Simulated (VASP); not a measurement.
Write the native input for VASP 6.6.1 that does the following.

```
Task                   : single point
Functional             : PBEsol
Potentials or basis    : VASP PAW PBE potentials, release 64 (Pb_d)
Cutoff                 : 520 eV
k mesh                 : 3 × 3 × 3
Occupations            : gaussian, width 0.1 eV
Spin                   : no spin polarisation
Dipole correction      : no
Further INCAR settings : ALGO = Fast; EDIFF = 1e-06; NBANDS = 96
```

The structure of Pb lies in POSCAR:

```
Pb
1.0
    4.0642957108      2.3465222228      6.9312586920
   -4.0642957108      2.3465222228      6.9312586920
    0.0000000000     -4.6930444453      6.9312586920
Pb
12
Direct
    0.0101900000      0.6536100000      0.0101900000
    0.0101900000      0.0101900000      0.6536100000
    0.6536100000      0.0101900000      0.0101900000
    0.9898100000      0.3463900000      0.9898100000
    0.3463900000      0.9898100000      0.9898100000
    0.9898100000      0.9898100000      0.3463900000
    0.2211800000      0.6306000000      0.2211800000
    0.2211800000      0.2211800000      0.6306000000
    0.6306000000      0.2211800000      0.2211800000
    0.7788200000      0.3694000000      0.7788200000
    0.3694000000      0.7788200000      0.7788200000
    0.7788200000      0.7788200000      0.3694000000
```

One way to write it, as run:

INCAR

```
SYSTEM = Pb
  PREC = Accurate
  ENCUT = 520
  EDIFF = 1E-6
  ISMEAR = 0
  SIGMA = 0.1
  LREAL = .False.
  LASPH = .True.
  NELM = 100
  ALGO = Fast
  ISIF = 2
  LWAVE = .False.
  LCHARG = .False.
  GGA = PS
  NBANDS = 96
```

KPOINTS

```
Automatic mesh
0
Gamma
  3 3 3
  0 0 0
```

Potentials or basis: VASP PAW PBE potentials, release 64 (Pb_d).

Command:

```console
$ cat potpaw_PBE.64/Pb_d/POTCAR > POTCAR
$ mpirun -np 1 vasp_std > vasp.out
```

Results of the run:

```yaml
Pressure: 14.8 GPa
Largest_force: 2.405 eV/Å
Band_gap_on_the_k_mesh: zero (bands 84 and 85 overlap by 0.78 eV)
```

Caveat: the cell stands under pressure; the PAW data sets were made with another functional, which shifts forces and pressure a little; spin-orbit coupling is left out, which moves the levels of the heavy elements.

Run time: 5.3 min on 1 thread of Intel(R) Xeon(R) 6975P-C (Granite Rapids), on a shared host, peak memory 0.63 GiB.
